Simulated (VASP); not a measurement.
**H11NO4: single point with r2SCAN+D3(BJ)**

System: H11NO4.

```
O H N
1.0
     5.23054    0.00000    0.00000
     0.00000    5.23054    0.00000
     0.00000    0.00000    5.23054
O H N
4 11 1
Direct
  0.10238 0.74711 0.69498
  0.31654 0.49352 0.12150
  0.97126 0.10068 0.35574
  0.61573 0.49337 0.57029
  0.16205 0.68687 0.85964
  0.93639 0.65452 0.67909
  0.40522 0.54101 0.26772
  0.20285 0.36126 0.19115
  0.93226 0.01176 0.19960
  0.06261 0.98899 0.47427
  0.72558 0.33903 0.54132
  0.54077 0.49351 0.73883
  0.56115 0.15816 0.00978
  0.76960 0.03318 0.82686
  0.50840 0.86926 0.89754
  0.65148 0.99275 0.96933
```

```
Program             : VASP 6.6.1
Task                : single point
Functional          : r2SCAN
Dispersion          : D3(BJ)
Potentials or basis : VASP PAW PBE potentials, release 64 (O, H, N)
Cutoff              : 580 eV
k mesh              : 1 × 1 × 1
Occupations         : fermi-dirac, width 0.02 eV
Spin                : no spin polarisation
```

* Pressure: 0.1 GPa
* Largest force: 2.751 eV/Å
* Dispersion energy per atom: -0.019 eV

Forces in eV/Å, atoms in the order of the input:
```
O   -0.997 -0.699  0.127
O   -1.515 -0.986 -1.920
O    0.721  1.207  0.705
O    1.197 -0.569 -0.401
H    0.304 -0.071  0.381
H    0.660  0.649 -0.379
H    1.504  0.927  2.110
H   -0.089  0.050 -0.174
H   -0.784 -0.560 -0.167
H   -0.068 -0.191 -0.195
H   -0.829  0.750  0.164
H   -0.109 -0.513  0.085
H   -0.300  0.245  0.280
H    0.603 -0.037 -1.119
H    1.361  1.098  0.470
N   -1.659 -1.299  0.032
```

Stress tensor (GPa, compression positive):
```
-1.20 -0.29  1.79
-0.29 -0.80  0.20
 1.79  0.20  2.20
```

Levels at points of the mesh, in eV from the Fermi level:
| k point | band 16 | band 17 | band 18 | band 19 | band 20 | band 21 | band 22 | band 23 | band 24 | band 25 |
| --- | --- | --- | --- | --- | --- | --- | --- | --- | --- | --- |
| (0.00, 0.00, 0.00) | -1.99 | -1.89 | -1.64 | -1.37 | -0.55 | 4.34 | 8.17 | 8.94 | 9.27 | 9.74 |

Wall time 71 s on 1 thread of Intel Xeon 8481C, on a shared host, peak memory 0.26 GiB.

Caveat: the k points lie up to 1.20 Å⁻¹ apart, too coarse for converged energies, forces and pressures; the atoms stand as in a frame of molecular dynamics; the PAW data sets were made with another functional, which shifts forces and pressure a little.
